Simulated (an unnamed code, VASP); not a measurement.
## Cr: VASP beside the unnamed code

POSCAR

```
Cr
1.0
    2.9394998078      0.0000000000      0.0000000000
    0.0000000000      2.9394998078      0.0000000000
    0.0000000000      0.0000000000      2.9394998078
Cr
2
Direct
    0.0000000000      0.0000000000      0.0000000000
    0.5000000000      0.5000000000      0.5000000000
```

Contents of INCAR.step1:

```
SYSTEM = Cr
  ALGO = Normal
  EDIFF = 1E-4
  ENCUT = 520
  GGA = PE
  ISMEAR = 0
  ISPIN = 2
  LASPH = .TRUE.
  LCHARG = .FALSE.
  LMAXMIX = 4
  LREAL = .FALSE.
  LWAVE = .TRUE.
  MAGMOM = 2.75 -2.75
  NBANDS = 23
  NELM = 150
  PREC = Accurate
  SIGMA = 0.05
```

File INCAR.step2:

```
SYSTEM = Cr
  ALGO = Normal
  EDIFF = 1E-6
  ENCUT = 520
  ISIF = 2
  ISMEAR = 0
  ISPIN = 2
  ISTART = 1
  LASPH = .TRUE.
  LCHARG = .FALSE.
  LMAXMIX = 4
  LMIXTAU = .TRUE.
  LORBIT = 11
  LREAL = .FALSE.
  LWAVE = .FALSE.
  MAGMOM = 2.75 -2.75
  METAGGA = R2SCAN
  NBANDS = 23
  NELM = 150
  PREC = Accurate
  SIGMA = 0.05
```

Contents of KPOINTS:

```
k-points
0
G
  16 16 16
  0 0 0
```

Input for the unnamed code:

```yaml
crystal:
  lattice:
    - [2.9394998078, 0.0, 0.0]
    - [0.0, 2.9394998078, 0.0]
    - [0.0, 0.0, 2.9394998078]
  atoms:
    - { symbol: Cr, position: [0.0, 0.0, 0.0], spin: 2.75 }
    - { symbol: Cr, position: [0.5, 0.5, 0.5], spin: -2.75 }
basis:
  ecutwfc: 500
  ecutrho_ratio: 4
kpoints:
  mp_grid: { grid: [16, 16, 16] }
hamiltonian:
  xc: r2scan
scf:
  occupations: { method: gaussian, width: 0.05 }
output:
  forces: true
  stress: true
  eigenvalues: true
  populations: true
magnetization:
  spin_polarized: true
```

Alike in both runs: task single point; functional r2SCAN; k mesh 16 × 16 × 16; occupations gaussian, width 0.05 eV; collinear spin.

|  | VASP | unnamed code |
| --- | --- | --- |
| version | VASP 6.6.1 | unnamed code |
| potentials or method | VASP PAW PBE potentials, release 64 (Cr_pv) | scalar-relativistic, plane waves, PAW |
| plane-wave cutoff (eV) | 520 | 500 |
| valence electrons in the cell | 24 | 28 |

|  | VASP | unnamed code | unnamed code less VASP |
| --- | --- | --- | --- |
| gap on the k mesh at the Fermi level (eV) | none | none | - |
| pressure (GPa) | 2.7 | 2.3 | -0.44 |
| net moment per atom (μB) | 0.00 | 0.00 | 0.000 |
| size of the moment on the site where the two differ most (μB) | 2.59 | 2.42 | -0.176 |

VASP's potentials were made for PBE, not for r2SCAN. Site moments also hang on the region over which each program counts them. A gap of «none» marks a metal or a gap that the smearing closes. The functional is the same, so the differences come from potentials, cutoffs and numerics. VASP's potentials hold 24 valence electrons a cell and the unnamed code's 28, so a difference there can come from the potentials and not from the codes. The unnamed code's warnings: stability check not made.

Run times:

- unnamed code: 41 s of wall time on 1 thread of an Arm Neoverse N1, started by `dft run input.yaml --threads 1 --pin off --max-ram 2560MiB --backend cpu --events-out ev --progress --plain --runs-dir out`.

Each run was timed once on a shared host, so it is rough. A time includes anything else that the run computed. The unnamed code was a development build.
